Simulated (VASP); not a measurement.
Crystal: CdS.

```
Cd S
1.0
     4.15000    0.00000    0.00000
    -2.07500    3.59401    0.00000
     0.00000    0.00000    6.73700
Cd S
2 2
Cartesian
  0.0000 2.3960 0.0000
  2.0750 1.1980 3.3685
  0.0000 2.3960 2.5264
  2.0750 1.1980 5.8949
```

Base run:

| Property | Result |
| --- | --- |
| Program | VASP 6.6.1 |
| Functional | r2SCAN |
| Potentials or basis | VASP PAW PBE potentials, release 64 (Cd, S) |
| Cutoff | 550 eV |
| k mesh | 6 × 6 × 4 |
| Occupations | gaussian, width 0.01 eV |
| Spin | no spin polarisation |

Its results: band gap on the k mesh 1.65 eV; pressure 1.0 GPa; largest force 0.071 eV/Å.

**Question.** The run is repeated on the same cell with these changes: functional from r2SCAN to LDA; potentials or basis from VASP PAW PBE potentials, release 64 (Cd, S) to VASP PAW LDA potentials, release 64 (Cd, S); cutoff from 550 eV to 500 eV. What comes out?

**Answer.** Band gap on the k mesh 0.94 eV; pressure -2.6 GPa; largest force 0.063 eV/Å.

Caveats: the PAW data sets were made with another functional, which shifts forces and pressure a little (at least some runs).

Wall times with 4 atoms in the input: LDA single point, 41 s on one MPI rank of Intel Xeon (Emerald Rapids); r2SCAN single point, 5 min on one MPI rank of Intel Xeon 8481C. Launch command: `mpirun -np 1 vasp_std > vasp.out`. The times give a sense of scale, and aren't a controlled comparison. The hosts were shared with other jobs, which can slow a run.
